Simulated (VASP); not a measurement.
# MgSe in VASP: further runs

The runs below take MgSe through single point, with r2SCAN+rVV10, PBEsol.

Program: VASP 6.6.1. These are calculated values, not measurements. Logs are shortened: lines on timing, memory, paths and dates and some standing lists are left out, and cuts for length are marked.

## Step 1: The cell of the first run

It takes space group F-43m (No. 216, cubic). The conventional cell has a = 5.928 Å, b = 5.928 Å, c = 5.928 Å, α = 90.00°, β = 90.00°, γ = 90.00°. Mg (site symmetry -43m) has 4 Se at 2.57 Å within 3.4 Å. Within 3.4 Å of Se (site symmetry -43m) lie 4 Mg at 2.57 Å.

## Step 2: Single point, r2SCAN+rVV10

The input, POSCAR:

```
MgSe
1.0
    2.0959613049      1.2101038236      3.4227069163
   -2.0959613049      1.2101038236      3.4227069163
    0.0000000000     -2.4202076472      3.4227069163
Mg Se
1 1
Direct
    1.0412145088      1.0412145088      1.0412145088
    0.2912184912      0.2912184912      0.2912184912
```

The input, INCAR.step1:

```
ALGO = Normal
EDIFF = 1E-5
ENCUT = 660
GGA = PE
GGA_COMPAT = False
ISMEAR = -1
LASPH = True
LCHARG = False
LREAL = False
LWAVE = True
NBANDS = 11
NELM = 120
PREC = Accurate
SIGMA = 0.03
```

The input, INCAR.step2:

```
ALGO = Normal
BPARAM = 11.95
CPARAM = 0.0093
EDIFF = 1E-6
ENCUT = 660
GGA_COMPAT = False
ISIF = 2
ISMEAR = -1
ISTART = 1
IVDW_NL = 2
LASPH = True
LCHARG = False
LMIXTAU = True
LREAL = False
LUSE_VDW = True
LWAVE = False
METAGGA = R2SCAN
NBANDS = 11
NELM = 120
PREC = Accurate
SIGMA = 0.03
```

The input, KPOINTS:

```
k-points
0
Gamma
  6 6 6
```

Potentials or basis: VASP PAW PBE potentials, release 64 (Mg, Se).

The run is started by

```console
$ cat potpaw_PBE.64/Mg/POTCAR potpaw_PBE.64/Se/POTCAR > POTCAR
$ cp INCAR.step1 INCAR
$ mpirun -np 1 vasp_std > vasp.out
$ cp INCAR.step2 INCAR
$ mpirun -np 1 vasp_std > vasp.out
```

OUTCAR:

```text
BPARAM = 11.95
   EDIFF = 1E-6
   ENCUT = 660
   ISIF = 2
   ISMEAR = -1
   ISTART = 1
   IVDW_NL = 2
   LASPH = True
   LREAL = False
   METAGGA = R2SCAN
   NELM = 120
   PREC = Accurate

 ion  position               nearest neighbor table
   1  0.041  0.041  0.041-   2 2.57   2 2.57   2 2.57   2 2.57
   2  0.291  0.291  0.291-   1 2.57   1 2.57   1 2.57   1 2.57

  LATTYP: Found a face centered cubic cell.
 ALAT       =     5.9282927880

  Lattice vectors:

 A1 = (   2.0959613049,   1.2101038236,   3.4227069163)
 A2 = (  -2.0959613049,   1.2101038236,   3.4227069163)
 A3 = (   0.0000000000,  -2.4202076472,   3.4227069163)

Analysis of symmetry for initial positions (statically):
=====================================================================
 Subroutine PRICEL returns:
 Original cell was already a primitive cell.

 Routine SETGRP: Setting up the symmetry group for a
 face centered cubic supercell.

 Subroutine GETGRP returns: Found  6 space group operations
 (whereof  6 operations were pure point group operations)
 out of a pool of 48 trial point group operations.

The static configuration has the point symmetry C_3v.

Analysis of symmetry for dynamics (positions and initial velocities):
=====================================================================
 Subroutine PRICEL returns:
 Original cell was already a primitive cell.

 Routine SETGRP: Setting up the symmetry group for a
 face centered cubic supercell.

 Subroutine GETGRP returns: Found  6 space group operations
 (whereof  6 operations were pure point group operations)
 out of a pool of 48 trial point group operations.

The dynamic configuration has the point symmetry C_3v.

 Subroutine INISYM returns: Found  6 space group operations
 (whereof  6 operations are pure point group operations),
 and found     1 'primitive' translations

----------------------------------------------------------------------------------------

                                     Primitive cell

  volume of cell :      52.0867

  direct lattice vectors                    reciprocal lattice vectors
     2.095961305  1.210103824  3.422706916     0.238554022  0.137729229  0.097388804
    -2.095961305  1.210103824  3.422706916    -0.238554022  0.137729229  0.097388804
     0.000000000 -2.420207647  3.422706916     0.000000000 -0.275458458  0.097388804

  length of vectors
     4.191936031  4.191936031  4.191936031     0.292167660  0.292167660  0.292167660

  position of ions in fractional coordinates (direct lattice)
     0.041214509  0.041214509  0.041214509
     0.291218491  0.291218491  0.291218491

  ion indices of the primitive-cell ions
   primitive index   ion index
                 1           1
                 2           2

----------------------------------------------------------------------------------------

 KPOINTS: k-points

Automatic generation of k-mesh.
 Grid dimensions read from file:
 generate k-points for:    6    6    6

 Generating k-lattice:

  Cartesian coordinates                     Fractional coordinates (reciprocal lattice)
     0.039759004  0.022954872  0.016231467     0.166666667 -0.000000000  0.000000000
    -0.039759004  0.022954872  0.016231467    -0.000000000  0.166666667  0.000000000
     0.000000000 -0.045909743  0.016231467     0.000000000  0.000000000  0.166666667

  Length of vectors
     0.048694610  0.048694610  0.048694610

  Shift w.r.t. Gamma in fractional coordinates (k-lattice)
     0.000000000  0.000000000  0.000000000

 Subroutine IBZKPT returns following result:
 ===========================================

 Found     32 irreducible k-points:

 Following reciprocal coordinates:
            Coordinates               Weight
  0.000000  0.000000  0.000000      1.000000
  0.166667 -0.000000  0.000000      6.000000
  0.166667  0.166667  0.166667      2.000000
  0.333333 -0.000000 -0.000000      6.000000
  0.333333  0.333333  0.333333      2.000000
  0.500000  0.000000 -0.000000      3.000000
[... 16 lines left out ...]
  0.500000  0.166667  0.500000      6.000000
 -0.333333  0.333333  0.000000      6.000000
 [... further k-points ...]
   k-points           NKPTS =     32   k-points in BZ     NKDIM =     32   number of bands    NBANDS=     11
   number of dos      NEDOS =    301   number of ions     NIONS =      2
   total plane-waves  NPLWV =  46656
   dimension x,y,z NGX =    36 NGY =   36 NGZ =   36
   dimension x,y,z NGXF=    72 NGYF=   72 NGZF=   72
   ions per type =               1   1
   NGX,Y,Z   is equivalent  to a cutoff of  14.28, 14.28, 14.28 a.u.
   NGXF,Y,Z  is equivalent  to a cutoff of  28.55, 28.55, 28.55 a.u.
 SYSTEM =  unknown system
   PREC   = accura    normal or accurate (medium, high low for compatibility)
   ISTART =      1    job   : 0-new  1-cont  2-samecut
   ICHARG =      0    charge: 1-file 2-atom 10-const
   ISPIN  =      1    spin polarized calculation?
   LNONCOLLINEAR =      F non collinear calculations
   LSORBIT =      F    spin-orbit coupling
   LASPH  =      T    aspherical Exc in radial PAW
   ENCUT  =  660.0 eV  48.51 Ry    6.96 a.u.   8.78  8.78  8.78*2*pi/ulx,y,z
   NELM   =    120;   NELMIN=  2; NELMDL=  0     # of ELM steps
   EDIFF  = 0.1E-05   stopping-criterion for ELM
   LREAL  =      F    real-space projection
   EDIFFG = 0.1E-04   stopping-criterion for IOM
   NSW    =      0    number of steps for IOM
   IBRION =     -1    ionic relax: 0-MD 1-quasi-New 2-CG
   NFREE  =      0    steps in history (QN), initial steepest desc. (CG)
   ISIF   =      2    stress and relaxation
   ISYM   =      2    0-nonsym 1-usesym 2-fastsym
   POTIM  = 0.5000    time-step for ionic-motion
   TEBEG  =    0.0;   TEEND  =   0.0 temperature during run
   PSTRESS=    0.0 pullay stress
   NELECT =       8.0000    total number of electrons
   NUPDOWN=      -1.0000    fix difference up-down
   EMIN   =  10.00;   EMAX   =-10.00  energy-range for DOS
   EFERMI =   0.00;   METHOD = LEGACY
   ISMEAR =    -1;   SIGMA  =   0.03  broadening in eV -4-tet -1-fermi 0-gaus
   EFERMI_NEDOS =   21; number of points for ismear=-14 and -15
   IALGO  =     38    algorithm
   IMIX   =      4    mixing-type and parameters
     AMIX     =   0.40;   BMIX     =  1.00
     AMIX_MAG =   1.60;   BMIX_MAG =  1.00
  volume/ion in A,a.u.               =      26.04       175.75
  Fermi-wavevector in a.u.,A,eV,Ry     =   0.876723  1.656767 10.458033  0.768644
  Thomas-Fermi vector in A             =   1.996573
   LORBIT       =      0    0 simple, 1 ext, 2 COOP (PROOUT), +10 PAW based schemes
   METAGGA = R2SCAN    functional components
   LHFCALC =     F    Hartree Fock is set to
   AEXX    =    0.0000 exact exchange contribution
   IVDW_NL    =     2    kernel type
   BPARAM     =11.9500
   IVDW    =     0    specifies the selected vdW correction
   LEPSILON=     F    determine dielectric tensor
   LRPA    =     F    only Hartree local field effects (RPA)
 non-spin polarized calculation
  energy-cutoff  :      660.00
  volume of cell :       52.09
 maximum number of plane-waves:      2044
   NGX = 17   NGY = 17   NGZ = 17

 number of electron       8.0000000 magnetization

 Free energy of the ion-electron system (eV)
  ---------------------------------------------------
  ext. energy  EPLUGINS =         0.00000000
  ---------------------------------------------------
  free energy    TOTEN  =       -21.09577309 eV

  energy without entropy =      -21.09577309  energy(sigma->0) =      -21.09577309

 E-fermi :   1.0780     XC(G=0):  -8.6298

 val. band max:        0.4078296611   @ k =   0.0000   0.0000   0.0000
 cond. band min:       3.7036170398   @ k =   0.0000   0.0000   0.0000
 fundamental gap:      3.2957873787
 Fermi energy:         1.0779602359

 k-point     1 :       0.0000    0.0000    0.0000
  band No.  band energies     occupation
      1     -11.6306      2.00000
      2       0.4078      2.00000
      3       0.4078      2.00000
      4       0.4078      2.00000
      5       3.7036      0.00000
      6       8.1714      0.00000
      7       8.1716      0.00000
      8       8.1716      0.00000
      9      11.3466      0.00000
     10      11.3466      0.00000
     11      13.0225      0.00000

 k-point     2 :       0.1667   -0.0000    0.0000
  band No.  band energies     occupation
      1     -11.4966      2.00000
      2      -0.7478      2.00000
      3       0.3051      2.00000
      4       0.3051      2.00000
      5       4.7644      0.00000
      6       7.9869      0.00000
      7       8.4341      0.00000
      8       8.4343      0.00000
      9      10.6345      0.00000
     10      10.6345      0.00000
     11      12.5141      0.00000

 k-point     3 :       0.1667    0.1667    0.1667
  band No.  band energies     occupation
      1     -11.4966      2.00000
      2      -0.7478      2.00000
      3       0.3051      2.00000
      4       0.3051      2.00000
      5       4.7644      0.00000
      6       7.9867      0.00000
      7       8.4342      0.00000
      8       8.4342      0.00000
      9      10.6346      0.00000
     10      10.6346      0.00000
     11      12.5141      0.00000

 k-point     4 :       0.3333   -0.0000   -0.0000
  band No.  band energies     occupation
      1     -11.2012      2.00000
      2      -2.2450      2.00000
      3       0.1196      2.00000
      4       0.1196      2.00000
      5       5.3531      0.00000
      6       8.1863      0.00000
      7       8.1865      0.00000
      8       8.7324      0.00000
      9      11.5866      0.00000
     10      11.5867      0.00000
     11      11.9069      0.00000
[... 239 lines left out ...]
 k-point    22 :       0.3333    0.3333   -0.1667
  band No.  band energies     occupation
      1     -10.8937      2.00000
      2      -2.3552      2.00000
      3      -1.0746      2.00000
      4      -0.5637      2.00000
      5       4.9152      0.00000
      6       6.7077      0.00000
      7       9.9728      0.00000
      8      10.8106      0.00000
      9      12.2236      0.00000
     10      14.1872      0.00000
     11      15.1030      0.00000

 k-point    23 :       0.5000    0.1667    0.5000
  band No.  band energies     occupation
      1     -10.8937      2.00000
      2      -2.3552      2.00000
      3      -1.0746      2.00000
      4      -0.5637      2.00000
      5       4.9152      0.00000
      6       6.7077      0.00000
      7       9.9729      0.00000
      8      10.8105      0.00000
      9      12.2236      0.00000
     10      14.1872      0.00000
     11      15.1028      0.00000

 k-point    24 :      -0.3333    0.3333    0.0000
  band No.  band energies     occupation
      1     -10.8876      2.00000
      2      -2.1542      2.00000
      3      -1.6866      2.00000
      4      -0.3341      2.00000
      5       5.5942      0.00000
      6       7.9324      0.00000
      7       9.5500      0.00000
      8       9.8735      0.00000
      9      10.9655      0.00000
     10      11.7247      0.00000
     11      16.4641      0.00000

 [... further k-points ...]
[... 5 lines left out ...]
  --------------------------------------------------------------------------------------
  -------------------------------------------------------------------------------------
  Total       -0.0503044     -0.0503044     -0.0505285      0.0000000      0.0000000      0.0000000
  in kB       -1.5473530     -1.5473530     -1.5542487      0.0000000      0.0000000      0.0000000
  external PRESSURE =      -1.5496516 kB  Pullay stress =       0.0000000 kB

 VOLUME and BASIS-vectors are now :
 -----------------------------------------------------------------------------
  energy-cutoff  :      660.00
  volume of cell :       52.09
      direct lattice vectors                 reciprocal lattice vectors
     2.095961305  1.210103824  3.422706916     0.238554022  0.137729229  0.097388804
    -2.095961305  1.210103824  3.422706916    -0.238554022  0.137729229  0.097388804
     0.000000000 -2.420207647  3.422706916     0.000000000 -0.275458458  0.097388804

 POSITION                                       TOTAL-FORCE (eV/Angst)
 -----------------------------------------------------------------------------------
      0.00000      0.00000      0.42320         0.000000     -0.000000     -0.000222
      0.00000      0.00000      2.99027         0.000000      0.000000      0.000222
 -----------------------------------------------------------------------------------
    total drift:                               -0.000000      0.000000     -0.001934

  FREE ENERGIE OF THE ION-ELECTRON SYSTEM (eV)
  ---------------------------------------------------
  free  energy   TOTEN  =       -21.0957730913 eV

  energy  without entropy=      -21.0957730913  energy(sigma->0) =      -21.09577309
```

Wall time 1.9 min (1 thread of AMD EPYC 7R13 (Zen 3), shared host); peak memory 0.37 GiB.

Results:

* Free energy: -21.0958 eV
* Pressure: -0.2 GPa
* Band gap on the k mesh: 3.30 eV, direct

Caveat: the PAW data sets were made with another functional, which shifts forces and pressure a little. r2SCAN opens gaps a little over a GGA but as a rule still falls short of measured ones.

## Step 3: Single point, PBEsol

This run uses another cell than the first one, of 26.16 Å³/atom, 1.004 times its volume.

The input, INCAR:

```
  PREC = Accurate
  ENCUT = 600
  EDIFF = 1E-6
  ISMEAR = -1
  SIGMA = 0.03
  LREAL = F
  LASPH = T
  NELM = 120
  ALGO = Normal
  ISIF = 2
  LWAVE = F
  LCHARG = F
  GGA = PS
  NBANDS = 11
  GGA_COMPAT = F
```

The input, KPOINTS:

```
regular mesh
0
Gamma
  8 8 8
```

The input, POSCAR:

```
MgSe
1.0
    2.0990246999      1.2118724755      3.4277854913
   -2.0990246999      1.2118724755      3.4277854913
    0.0000000000     -2.4237449511      3.4277854913
Mg Se
1 1
Direct
    1.0412078398      1.0412078398      1.0412078398
    0.2912251602      0.2912251602      0.2912251602
```

Potentials or basis: VASP PAW PBE potentials, release 64 (Mg, Se).

The run is started by

```console
$ cat potpaw_PBE.64/Mg/POTCAR potpaw_PBE.64/Se/POTCAR > POTCAR
$ mpirun -np 1 vasp_std > vasp.out
```

OUTCAR:

```text
PREC = Accurate
   ENCUT = 600
   EDIFF = 1E-6
   ISMEAR = -1
   LREAL = F
   LASPH = T
   NELM = 120
   ISIF = 2
   GGA = PS

 ion  position               nearest neighbor table
   1  0.041  0.041  0.041-   2 2.57   2 2.57   2 2.57   2 2.57
   2  0.291  0.291  0.291-   1 2.57   1 2.57   1 2.57   1 2.57

  LATTYP: Found a trigonal (rhomboedric) cell.
 ALAT       =     4.1981249341
 COS(alpha) =     0.5000179922

  Lattice vectors:

 A1 = (   2.0990246999,   1.2118724755,   3.4277854913)
 A2 = (  -2.0990246999,   1.2118724755,   3.4277854913)
 A3 = (   0.0000000000,  -2.4237449511,   3.4277854913)

Analysis of symmetry for initial positions (statically):
=====================================================================
 Subroutine PRICEL returns:
 Original cell was already a primitive cell.

 Routine SETGRP: Setting up the symmetry group for a
 trigonal (rhombohedral) supercell.

 Subroutine GETGRP returns: Found  6 space group operations
 (whereof  6 operations were pure point group operations)
 out of a pool of 12 trial point group operations.

[... 163 lines left out ...]

 val. band max:        0.6097706705   @ k =   0.0000   0.0000   0.0000
 cond. band min:       3.1317655464   @ k =   0.0000   0.0000   0.0000
 fundamental gap:      2.5219948759
 Fermi energy:         1.2857201875

 k-point     1 :       0.0000    0.0000    0.0000
  band No.  band energies     occupation
      1     -11.0304      2.00000
      2       0.6095      2.00000
      3       0.6095      2.00000
      4       0.6098      2.00000
      5       3.1318      0.00000
      6       7.6785      0.00000
      7       7.6789      0.00000
      8       7.6789      0.00000
      9      10.8685      0.00000
     10      10.8685      0.00000
     11      12.1800      0.00000
[... 309 lines left out ...]
 k-point    24 :       0.1250    0.1250    0.3750
  band No.  band energies     occupation
      1     -10.6442      2.00000
      2      -1.7454      2.00000
      3      -0.1594      2.00000
      4       0.4082      2.00000
      5       5.3672      0.00000
      6       7.2673      0.00000
      7       7.8569      0.00000
      8       8.0385      0.00000
      9       9.6715      0.00000
     10      11.7063      0.00000
     11      12.5204      0.00000

 [... further k-points ...]
[... 5 lines left out ...]
  --------------------------------------------------------------------------------------
  -------------------------------------------------------------------------------------
  Total        0.0008255      0.0008255     -0.0017158      0.0000000      0.0000000      0.0000000
  in kB        0.0252798      0.0252798     -0.0525472      0.0000000      0.0000000      0.0000000
  external PRESSURE =      -0.0006626 kB  Pullay stress =       0.0000000 kB

 VOLUME and BASIS-vectors are now :
 -----------------------------------------------------------------------------
  energy-cutoff  :      600.00
  volume of cell :       52.32
      direct lattice vectors                 reciprocal lattice vectors
     2.099024700  1.211872476  3.427785491     0.238205868  0.137528222  0.097244514
    -2.099024700  1.211872476  3.427785491    -0.238205868  0.137528222  0.097244514
     0.000000000 -2.423744951  3.427785491     0.000000000 -0.275056444  0.097244514

 POSITION                                       TOTAL-FORCE (eV/Angst)
 -----------------------------------------------------------------------------------
      0.00000     -0.00000      0.42375         0.000000     -0.000000      0.001063
      0.00000     -0.00000      2.99477         0.000000      0.000000     -0.001063
 -----------------------------------------------------------------------------------
    total drift:                                0.000000     -0.000000     -0.000007

  FREE ENERGIE OF THE ION-ELECTRON SYSTEM (eV)
  ---------------------------------------------------
  free  energy   TOTEN  =        -8.0060459028 eV

  energy  without entropy=       -8.0060459028  energy(sigma->0) =       -8.00604590
```

OSZICAR:

```text
N       E                     dE             d eps       ncg     rms          rms(c)
DAV:   1     0.271620076153E+02    0.27162E+02   -0.32865E+03  1430   0.628E+02
DAV:   2    -0.616560675879E+01   -0.33328E+02   -0.31338E+02  1715   0.967E+01
DAV:   3    -0.835309588854E+01   -0.21875E+01   -0.21840E+01  1758   0.272E+01
DAV:   4    -0.836817897900E+01   -0.15083E-01   -0.15083E-01  1660   0.272E+00
DAV:   5    -0.836830325089E+01   -0.12427E-03   -0.12427E-03  1723   0.245E-01    0.292E+00
DAV:   6    -0.804695170230E+01    0.32135E+00   -0.65241E-01  1544   0.282E+00    0.174E+00
DAV:   7    -0.800494530889E+01    0.42006E-01   -0.23695E-01  1661   0.181E+00    0.951E-01
DAV:   8    -0.800626288391E+01   -0.13176E-02   -0.10226E-02  1604   0.514E-01    0.335E-01
DAV:   9    -0.800600643048E+01    0.25645E-03   -0.55361E-04  1664   0.110E-01    0.169E-01
DAV:  10    -0.800604419248E+01   -0.37762E-04   -0.33269E-04  1559   0.746E-02    0.193E-02
DAV:  11    -0.800604536487E+01   -0.11724E-05   -0.22993E-05  1712   0.193E-02    0.185E-02
DAV:  12    -0.800604590278E+01   -0.53791E-06   -0.12905E-06  1625   0.560E-03
   1 F= -.80060459E+01 E0= -.80060459E+01  d E =-.315033E-11
```

It took 42 s on 1 thread of AMD EPYC 7R13 (Zen 3), shared host; peak memory 0.2 GiB.

What came out:

```yaml
Free_energy: -8.0060 eV
Pressure: 0.0 GPa
Band_gap_on_the_k_mesh: 2.52 eV, direct
```

Caveat: the PAW data sets were made with another functional, which shifts forces and pressure a little. PBEsol gaps usually lie below the measured ones, often by a third to a half.

[end of part 1 of 2]
